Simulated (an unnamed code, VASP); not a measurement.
One calculation of Cd, two programs

File INCAR:

```
PREC = Accurate ; ENCUT = 630
EDIFF = 1E-6 ; ISMEAR = -1
SIGMA = 0.1 ; LREAL = False
LASPH = True ; NELM = 120
ALGO = Normal ; ISIF = 2
LWAVE = False ; LCHARG = False
GGA = RP ; NBANDS = 27
GGA_COMPAT = False
```

KPOINTS

```
regular mesh
0
Gamma
  19 19 9
```

POSCAR

```
Cd
1.0
    2.9316769224      0.0000000000      0.0000000000
   -1.4658384612      2.5389066905      0.0000000000
    0.0000000000      0.0000000000      5.8033456089
Cd
2
Direct
    0.3333333333      0.6666666667      0.2500000000
    0.6666666667      0.3333333333      0.7500000000
```

Input for the unnamed code:

```yaml
crystal:
  lattice:
    - [2.9316769224, 0.0, 0.0]
    - [-1.4658384612, 2.5389066905, 0.0]
    - [0.0, 0.0, 5.8033456089]
  atoms:
    - { symbol: Cd, position: [0.3333333333, 0.6666666667, 0.25] }
    - { symbol: Cd, position: [0.6666666667, 0.3333333333, 0.75] }
hamiltonian:
  xc: rpbe
  pseudopotentials:
    kind: paw
    paw:
      Cd: "pseudopotentials/Cd.paw"
basis:
  ecutwfc: 420
  fft_grid_basis: typed
kpoints:
  mp_grid: { grid: [19, 19, 9], shift: [0, 0, 0] }
magnetization:
  spin_polarized: false
scf:
  occupations: { method: fermi_dirac, width: 0.1 }
output:
  stress: true
```

Alike in both runs: task single point; functional RPBE; k mesh 19 × 19 × 9; occupations fermi-dirac, width 0.1 eV; no spin polarisation.

|  | VASP | unnamed code |
| --- | --- | --- |
| version | VASP 6.6.1 | unnamed code |
| potentials or method | VASP PAW PBE potentials, release 64 (Cd_sv_GW) | plane waves (420 eV) with PAW, scalar-relativistic |
| plane-wave cutoff (eV) | 630 | 420 |
| valence electrons in the cell | 40 | 40 |

```tsv
	VASP	unnamed code	unnamed code less VASP
pressure (GPa)	6.4	6.6	+0.25
traceless stress, the component that is largest in VASP (GPa)	-2.81	-2.82	-0.012
```

VASP's potentials were made for PBE, not for RPBE. The functional is the same, so the differences come from potentials, cutoffs and numerics.
